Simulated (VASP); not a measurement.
# Rb in VASP: single point with PBE

Aim: the single point of Rb with PBE.

Program: VASP 6.6.1. These are calculated values, not measurements. Logs are shortened: lines on timing, memory, paths and dates and some standing lists are left out, and cuts for length are marked.

## Step 1: The cell of the first run

The cell holds a sublattice, 2 atoms: a = 6.598 Å, b = 6.598 Å, c = 6.598 Å, α = 60.00°, β = 60.00°, γ = 60.00°.

## Step 2: Single point, PBE

Contents of INCAR:

```
ALGO     = Normal         # electronic algorithm
EDIFF    = 1E-6           # SCF threshold, eV
ENCUT    = 400            # plane-wave cutoff, eV
GGA      = PE             # functional
GGA_COMPAT= False        
ISIF     = 2              # what is computed and relaxed
ISMEAR   = 0              # smearing method
LASPH    = True           # aspherical terms in the spheres
LCHARG   = True           # write CHGCAR
LELF     = True           # ELF
LREAL    = False          # projectors in reciprocal space
LVHAR    = True         
LWAVE    = False          # write WAVECAR
NBANDS   = 16             # bands
NELM     = 120            # most SCF steps
PREC     = Accurate       # precision mode
SIGMA    = 0.1            # smearing width, eV
```

Contents of KPOINTS:

```
k-points
0
Gamma
  6 6 6
```

Contents of POSCAR:

```
Rb
1.0
    0.0000000000      4.6653840000      4.6653840000
    4.6653840000      0.0000000000      4.6653840000
    4.6653840000      4.6653840000      0.0000000000
Rb
2
Direct
    0.7500000000      0.7500000000      0.7500000000
    0.2500000000      0.2500000000      0.2500000000
```

Potentials or basis: VASP PAW PBE potentials, release 64 (Rb_sv).

Command:

```console
cat potpaw_PBE.64/Rb_sv/POTCAR > POTCAR
mpirun -np 1 vasp_std > vasp.out
```

OUTCAR:

```text
EDIFF = 1E-6
   ENCUT = 400
   GGA = PE
   ISIF = 2
   ISMEAR = 0
   LASPH = True
   LREAL = False
   NELM = 120
   PREC = Accurate

 ion  position               nearest neighbor table
   1  0.750  0.750  0.750-   2 4.67   2 4.67   2 4.67   2 4.67   2 4.67   2 4.67
   2  0.250  0.250  0.250-   1 4.67   1 4.67   1 4.67   1 4.67   1 4.67   1 4.67

  LATTYP: Found a face centered cubic cell.
 ALAT       =     9.3307680000

  Lattice vectors:

 A1 = (   0.0000000000,   4.6653840000,   4.6653840000)
 A2 = (   4.6653840000,   0.0000000000,   4.6653840000)
 A3 = (   4.6653840000,   4.6653840000,   0.0000000000)

Analysis of symmetry for initial positions (statically):
=====================================================================
 Subroutine PRICEL returns following result:

  LATTYP: Found a simple cubic cell.
 ALAT       =     4.6653840000

  Lattice vectors:

 A1 = (  -4.6653840000,   0.0000000000,   0.0000000000)
 A2 = (   0.0000000000,   0.0000000000,   4.6653840000)
 A3 = (   0.0000000000,   4.6653840000,   0.0000000000)

   2 primitive cells build up your supercell.

 Routine SETGRP: Setting up the symmetry group for a
 face centered cubic supercell.

 Subroutine GETGRP returns: Found 48 space group operations
 (whereof 48 operations were pure point group operations)
 out of a pool of 48 trial point group operations.

The static configuration has the point symmetry O_h .

Analysis of symmetry for dynamics (positions and initial velocities):
=====================================================================
 Subroutine PRICEL returns following result:

  LATTYP: Found a simple cubic cell.
 ALAT       =     4.6653840000

  Lattice vectors:

 A1 = (  -4.6653840000,   0.0000000000,   0.0000000000)
 A2 = (   0.0000000000,   0.0000000000,   4.6653840000)
 A3 = (   0.0000000000,   4.6653840000,   0.0000000000)

   2 primitive cells build up your supercell.

 Routine SETGRP: Setting up the symmetry group for a
 face centered cubic supercell.

 Subroutine GETGRP returns: Found 48 space group operations
 (whereof 48 operations were pure point group operations)
 out of a pool of 48 trial point group operations.

The dynamic configuration has the point symmetry O_h .

 Subroutine INISYM returns: Found 48 space group operations
 (whereof 48 operations are pure point group operations),
 and found     2 'primitive' translations

----------------------------------------------------------------------------------------

                                     Primitive cell

  volume of cell :     101.5459

  direct lattice vectors                    reciprocal lattice vectors
    -4.665384000  0.000000000  0.000000000    -0.214344628  0.000000000  0.000000000
     0.000000000  0.000000000  4.665384000     0.000000000  0.000000000  0.214344628
     0.000000000  4.665384000  0.000000000     0.000000000  0.214344628  0.000000000

  length of vectors
     4.665384000  4.665384000  4.665384000     0.214344628  0.214344628  0.214344628

  position of ions in fractional coordinates (direct lattice)
     0.500000000  0.500000000  0.500000000

  ion indices of the primitive-cell ions
   primitive index   ion index
                 1           1

----------------------------------------------------------------------------------------

 KPOINTS: k-points

Automatic generation of k-mesh.
 Grid dimensions read from file:
 generate k-points for:    6    6    6

 Generating k-lattice:

  Cartesian coordinates                     Fractional coordinates (reciprocal lattice)
    -0.017862052  0.017862052  0.017862052     0.166666667  0.000000000  0.000000000
     0.017862052 -0.017862052  0.017862052     0.000000000  0.166666667  0.000000000
     0.017862052  0.017862052 -0.017862052     0.000000000  0.000000000  0.166666667

  Length of vectors
     0.030937982  0.030937982  0.030937982

  Shift w.r.t. Gamma in fractional coordinates (k-lattice)
     0.000000000  0.000000000  0.000000000

 Subroutine IBZKPT returns following result:
 ===========================================

 Found     16 irreducible k-points:

 Following reciprocal coordinates:
            Coordinates               Weight
  0.000000  0.000000  0.000000      1.000000
  0.166667  0.000000  0.000000      8.000000
  0.333333  0.000000  0.000000      8.000000
  0.500000  0.000000  0.000000      4.000000
  0.166667  0.166667  0.000000      6.000000
  0.333333  0.166667  0.000000     24.000000
[... 8 lines left out ...]
 -0.333333  0.333333  0.166667     24.000000
 -0.333333  0.500000  0.166667     12.000000
   k-points           NKPTS =     16   k-points in BZ     NKDIM =     16   number of bands    NBANDS=     16
   number of dos      NEDOS =    301   number of ions     NIONS =      2
   total plane-waves  NPLWV = 110592
   dimension x,y,z NGX =    48 NGY =   48 NGZ =   48
   dimension x,y,z NGXF=    96 NGYF=   96 NGZF=   96
   ions per type =               2
   NGX,Y,Z   is equivalent  to a cutoff of  12.09, 12.09, 12.09 a.u.
   NGXF,Y,Z  is equivalent  to a cutoff of  24.19, 24.19, 24.19 a.u.
 SYSTEM =  unknown system
   PREC   = accura    normal or accurate (medium, high low for compatibility)
   ISTART =      0    job   : 0-new  1-cont  2-samecut
   ICHARG =      2    charge: 1-file 2-atom 10-const
   ISPIN  =      1    spin polarized calculation?
   LNONCOLLINEAR =      F non collinear calculations
   LSORBIT =      F    spin-orbit coupling
   LASPH  =      T    aspherical Exc in radial PAW
   ENCUT  =  400.0 eV  29.40 Ry    5.42 a.u.  10.76 10.76 10.76*2*pi/ulx,y,z
   NELM   =    120;   NELMIN=  2; NELMDL= -5     # of ELM steps
   EDIFF  = 0.1E-05   stopping-criterion for ELM
   LREAL  =      F    real-space projection
[... 7 lines left out ...]
   TEBEG  =    0.0;   TEEND  =   0.0 temperature during run
   PSTRESS=    0.0 pullay stress
   NELECT =      18.0000    total number of electrons
   NUPDOWN=      -1.0000    fix difference up-down
   EMIN   =  10.00;   EMAX   =-10.00  energy-range for DOS
   EFERMI =   0.00;   METHOD = LEGACY
   ISMEAR =     0;   SIGMA  =   0.10  broadening in eV -4-tet -1-fermi 0-gaus
   EFERMI_NEDOS =   21; number of points for ismear=-14 and -15
   IALGO  =     38    algorithm
   IMIX   =      4    mixing-type and parameters
     AMIX     =   0.40;   BMIX     =  1.00
     AMIX_MAG =   1.60;   BMIX_MAG =  1.00
  volume/ion in A,a.u.               =     101.55       685.27
  Fermi-wavevector in a.u.,A,eV,Ry     =   0.729908  1.379327  7.248722  0.532766
  Thomas-Fermi vector in A             =   1.821747
   LORBIT       =      0    0 simple, 1 ext, 2 COOP (PROOUT), +10 PAW based schemes
   GGA     = PE    functional components
   LHFCALC =     F    Hartree Fock is set to
   AEXX    =    0.0000 exact exchange contribution
   IVDW    =     0    specifies the selected vdW correction
   LEPSILON=     F    determine dielectric tensor
   LRPA    =     F    only Hartree local field effects (RPA)
 non-spin polarized calculation
 Gauss-broadening in eV      SIGMA  =   0.10
  energy-cutoff  :      400.00
  volume of cell :      203.09
 maximum number of plane-waves:      3708
 NGX is ok and might be reduce to    48
   NGX = 21   NGY = 21   NGZ = 21

 number of electron      18.0000001 magnetization

 Free energy of the ion-electron system (eV)
  ---------------------------------------------------
  ext. energy  EPLUGINS =         0.00000000
  ---------------------------------------------------
  free energy    TOTEN  =        -1.67074727 eV

  energy without entropy =       -1.65118958  energy(sigma->0) =       -1.66096842

 E-fermi :  -0.1745     XC(G=0):  -5.1960

 val. band max:       -0.1774869258   @ k =  -0.3333   0.3333   0.1667
 cond. band min:      -0.1249649044   @ k =   0.5000   0.1667   0.0000
 fundamental gap:      0.0525220215
 Fermi energy:        -0.1745019566

 k-point     1 :       0.0000    0.0000    0.0000
  band No.  band energies     occupation
      1     -29.2937      2.00000
      2     -29.2825      2.00000
      3     -13.4107      2.00000
      4     -13.4107      2.00000
      5     -13.4107      2.00000
      6     -13.3293      2.00000
[... 8 lines left out ...]
     15       3.3993      0.00000
     16       3.7640      0.00000

 k-point     2 :       0.1667    0.0000    0.0000
  band No.  band energies     occupation
      1     -29.2929      2.00000
      2     -29.2832      2.00000
      3     -13.4063      2.00000
      4     -13.4055      2.00000
      5     -13.4055      2.00000
      6     -13.3361      2.00000
[... 8 lines left out ...]
     15       3.1728      0.00000
     16       3.6669      0.00000

 k-point     3 :       0.3333    0.0000    0.0000
  band No.  band energies     occupation
      1     -29.2909      2.00000
      2     -29.2853      2.00000
      3     -13.3938      2.00000
      4     -13.3912      2.00000
      5     -13.3912      2.00000
      6     -13.3534      2.00000
[... 8 lines left out ...]
     15       2.6609      0.00000
     16       3.3154      0.00000

 k-point     4 :       0.5000    0.0000    0.0000
  band No.  band energies     occupation
      1     -29.2881      2.00000
      2     -29.2881      2.00000
      3     -13.3748      2.00000
      4     -13.3748      2.00000
      5     -13.3711      2.00000
      6     -13.3711      2.00000
[... 8 lines left out ...]
     15       2.7357      0.00000
     16       2.7357      0.00000

 k-point     5 :       0.1667    0.1667    0.0000
  band No.  band energies     occupation
      1     -29.2928      2.00000
      2     -29.2834      2.00000
      3     -13.4138      2.00000
      4     -13.4138      2.00000
      5     -13.3862      2.00000
      6     -13.3566      2.00000
[... 8 lines left out ...]
     15       2.8155      0.00000
     16       3.8513      0.00000

 k-point     6 :       0.3333    0.1667    0.0000
  band No.  band energies     occupation
      1     -29.2913      2.00000
      2     -29.2848      2.00000
      3     -13.4114      2.00000
      4     -13.4108      2.00000
      5     -13.3820      2.00000
      6     -13.3629      2.00000
[... 8 lines left out ...]
     15       2.6450      0.00000
     16       3.6438      0.00000
[... 115 lines left out ...]
 k-point    13 :       0.5000    0.5000    0.0000
  band No.  band energies     occupation
      1     -29.2899      2.00000
      2     -29.2862      2.00000
      3     -13.4366      2.00000
      4     -13.4232      2.00000
      5     -13.4232      2.00000
      6     -13.3201      2.00000
[... 8 lines left out ...]
     15       2.6876      0.00000
     16       3.8363      0.00000

 k-point    14 :       0.5000    0.3333    0.1667
  band No.  band energies     occupation
      1     -29.2899      2.00000
      2     -29.2862      2.00000
      3     -13.4233      2.00000
      4     -13.4071      2.00000
      5     -13.3949      2.00000
      6     -13.3488      2.00000
[... 8 lines left out ...]
     15       2.6904      0.00000
     16       3.4381      0.00000

 k-point    15 :      -0.3333    0.3333    0.1667
  band No.  band energies     occupation
      1     -29.2880      2.00000
      2     -29.2880      2.00000
      3     -13.4221      2.00000
      4     -13.4221      2.00000
      5     -13.3722      2.00000
      6     -13.3722      2.00000
[... 8 lines left out ...]
     15       3.0105      0.00000
     16       3.0105      0.00000

 k-point    16 :      -0.3333    0.5000    0.1667
  band No.  band energies     occupation
      1     -29.2890      2.00000
      2     -29.2871      2.00000
      3     -13.4332      2.00000
      4     -13.4265      2.00000
      5     -13.3978      2.00000
      6     -13.3463      2.00000
[... 8 lines left out ...]
     15       2.7419      0.00000
     16       3.1849      0.00000

------------------------ aborting loop because EDIFF is reached ----------------------------------------

  FORCE on cell =-STRESS in cart. coord.  units (eV):
  Direction    XX          YY          ZZ          XY          YZ          ZX
  --------------------------------------------------------------------------------------
  -------------------------------------------------------------------------------------
  Total       -0.0685128     -0.0685128     -0.0685128      0.0000000      0.0000000      0.0000000
  in kB       -0.5404927     -0.5404927     -0.5404927      0.0000000      0.0000000      0.0000000
  external PRESSURE =      -0.5404927 kB  Pullay stress =       0.0000000 kB

 VOLUME and BASIS-vectors are now :
 -----------------------------------------------------------------------------
  energy-cutoff  :      400.00
  volume of cell :      203.09
      direct lattice vectors                 reciprocal lattice vectors
     0.000000000  4.665384000  4.665384000    -0.107172314  0.107172314  0.107172314
     4.665384000  0.000000000  4.665384000     0.107172314 -0.107172314  0.107172314
     4.665384000  4.665384000  0.000000000     0.107172314  0.107172314 -0.107172314

 POSITION                                       TOTAL-FORCE (eV/Angst)
 -----------------------------------------------------------------------------------
      6.99808      6.99808      6.99808        -0.000000      0.000000      0.000000
      2.33269      2.33269      2.33269         0.000000     -0.000000     -0.000000
 -----------------------------------------------------------------------------------
    total drift:                               -0.000000     -0.000000      0.000000

  FREE ENERGIE OF THE ION-ELECTRON SYSTEM (eV)
  ---------------------------------------------------
  free  energy   TOTEN  =        -1.6707472653 eV

  energy  without entropy=       -1.6511895770  energy(sigma->0) =       -1.66096842
```

Wall time 74 s (1 thread of AMD EPYC 7R43 (Zen 3), shared host); peak memory 0.26 GiB.

Results:

* Free energy: -1.6707 eV
* Pressure: -0.1 GPa
* Band gap on the k mesh: zero (bands 9 and 10 overlap by 0.45 eV)

Levels at points of the mesh, in eV from the Fermi level:
```
           k point  band 5  band 6  band 7  band 8  band 9  band 10  band 11  band 12  band 13  band 14
(0.00, 0.00, 0.00)  -13.24  -13.15  -13.15  -13.15   -1.86     1.81     1.81     1.81     2.30     2.30
(0.50, 0.00, 0.00)  -13.20  -13.20  -13.20  -13.20   -0.38    -0.38     2.29     2.29     2.29     2.29
(0.50, 0.50, 0.00)  -13.25  -13.15  -13.15  -13.14   -0.19     0.29     0.84     1.59     2.01     2.01
```

The gap in the log of VASP goes by the Fermi energy; the results here count the filled bands.